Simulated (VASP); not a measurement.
Wanted: the native input for a VASP 6.6.1 run.

| Item | Value |
| --- | --- |
| Task | single point |
| Functional | PBEsol |
| Potentials or basis | VASP PAW PBE potentials, release 64 (Si, Sn_d) |
| Cutoff | 520 eV |
| k mesh | 1 × 1 × 1, shifted |
| Occupations | fermi-dirac, width 0.05 eV |
| Spin | no spin polarisation |
| Dipole correction | no |
| Further INCAR settings | LREAL = Auto; ALGO = Normal; EDIFF = 1e-06; NBANDS = 176 |

The structure of Si31Sn lies in POSCAR:

```
Si31Sn
1.0
   10.9483070591      0.0000000000      0.0000000000
    0.0000000000     10.9483070591      0.0000000000
    0.0000000000      0.0000000000     10.9483070591
Si Sn
62 2
Direct
    0.9996430000      0.0026230000      0.9973450000
    0.0014240000      0.0039630000      0.5024750000
    0.0013140000      0.4973750000      0.9986870000
    0.9997770000      0.4977610000      0.5026750000
    0.4996980000      0.0013470000      0.0013220000
    0.5002780000      0.0003400000      0.5000160000
    0.5002810000      0.5003580000      0.0000270000
    0.4910400000      0.4913670000      0.4912420000
    0.1248380000      0.1252350000      0.1251170000
    0.1250750000      0.1263700000      0.6263370000
    0.1337700000      0.6158540000      0.1161910000
    0.1248290000      0.6253010000      0.6250550000
    0.6236170000      0.1263670000      0.1248860000
    0.6250310000      0.1250930000      0.6249360000
    0.6248960000      0.6252940000      0.1251030000
    0.2500030000      0.2500890000      0.9999000000
    0.2487020000      0.2489440000      0.4999930000
    0.2511250000      0.7498280000      0.9988610000
    0.2524150000      0.7502300000      0.5026110000
    0.7499860000      0.2489620000      0.0013020000
    0.7498010000      0.2498950000      0.5000980000
    0.7473050000      0.7502430000      0.9974930000
    0.7562450000      0.7586530000      0.4937190000
    0.3762620000      0.3739260000      0.1247060000
    0.3723550000      0.3726690000      0.6247050000
    0.3750150000      0.8749270000      0.1253570000
    0.3736340000      0.8778900000      0.6263250000
    0.8749950000      0.3749480000      0.1253460000
    0.8774570000      0.3712730000      0.6264360000
    0.8661890000      0.8839180000      0.1160260000
    0.8776820000      0.8775240000      0.6248360000
    0.2525770000      0.0026180000      0.2503320000
    0.2486460000      0.0013210000      0.7502270000
    0.2512880000      0.4973620000      0.2486130000
    0.2499050000      0.5003640000      0.7496770000
    0.7474870000      0.0039250000      0.2484930000
    0.7499340000      0.0003150000      0.7496830000
    0.7472440000      0.4977500000      0.2501860000
    0.7587720000      0.4913100000      0.7588830000
    0.3762650000      0.1263510000      0.3750000000
    0.3748740000      0.1251550000      0.8750610000
    0.3724750000      0.6250170000      0.3723620000
    0.3737910000      0.6254750000      0.8761460000
    0.8750740000      0.1253660000      0.3748500000
    0.8749220000      0.1263470000      0.8737050000
    0.8686790000      0.6166840000      0.3812580000
    0.8775760000      0.6250140000      0.8774690000
    0.9999140000      0.2501850000      0.2500890000
    0.0013220000      0.2488810000      0.7500940000
    0.0000280000      0.7499530000      0.7498870000
    0.4998510000      0.2489000000      0.2485950000
    0.5000850000      0.2500270000      0.7499070000
    0.5000920000      0.7499460000      0.2499350000
    0.4911440000      0.7594100000      0.7587670000
    0.1246680000      0.3749460000      0.3749870000
    0.1251860000      0.3739440000      0.8736740000
    0.1338590000      0.8839270000      0.3837750000
    0.1246410000      0.8749120000      0.8749500000
    0.6234360000      0.3713190000      0.3725040000
    0.6253030000      0.3726740000      0.8776150000
    0.6251270000      0.8775310000      0.3722910000
    0.6235620000      0.8779030000      0.8763040000
    0.6235190000      0.6249580000      0.6264660000
    0.0014300000      0.7503290000      0.2484960000
```

These files were run (other wordings do the same):

INCAR

```
SYSTEM = Si31Sn
  PREC = Accurate
  ENCUT = 520
  EDIFF = 1E-6
  ISMEAR = -1
  SIGMA = 0.05
  LREAL = Auto
  LASPH = .True.
  NELM = 100
  ALGO = Normal
  ISIF = 2
  LWAVE = .False.
  LCHARG = .False.
  GGA = PS
  NBANDS = 176
```

KPOINTS

```
Automatic mesh
0
Gamma
  1 1 1
  0.5 0.5 0.5
```

Potentials or basis: VASP PAW PBE potentials, release 64 (Si, Sn_d).

The run is started by

```sh
$ cat potpaw_PBE.64/Si/POTCAR potpaw_PBE.64/Sn_d/POTCAR > POTCAR
$ mpirun -np 1 vasp_std > vasp.out
```

It gave:

```yaml
Pressure: 0.1 GPa
Largest_force: 0.020 eV/Å
Band_gap_on_the_k_mesh: 1.64 eV
```

Caveat: the k points lie up to 0.57 Å⁻¹ apart; the PAW data sets were made with another functional, which shifts forces and pressure a little; spin-orbit coupling is left out, which moves the levels of the heavy elements; a shifted mesh leaves out Γ, where band edges can lie.

It took 9.8 min on 1 thread of Intel(R) Xeon(R) Platinum 8375C CPU @ 2.90GHz (Ice Lake), on a shared host, peak memory 1 GiB.
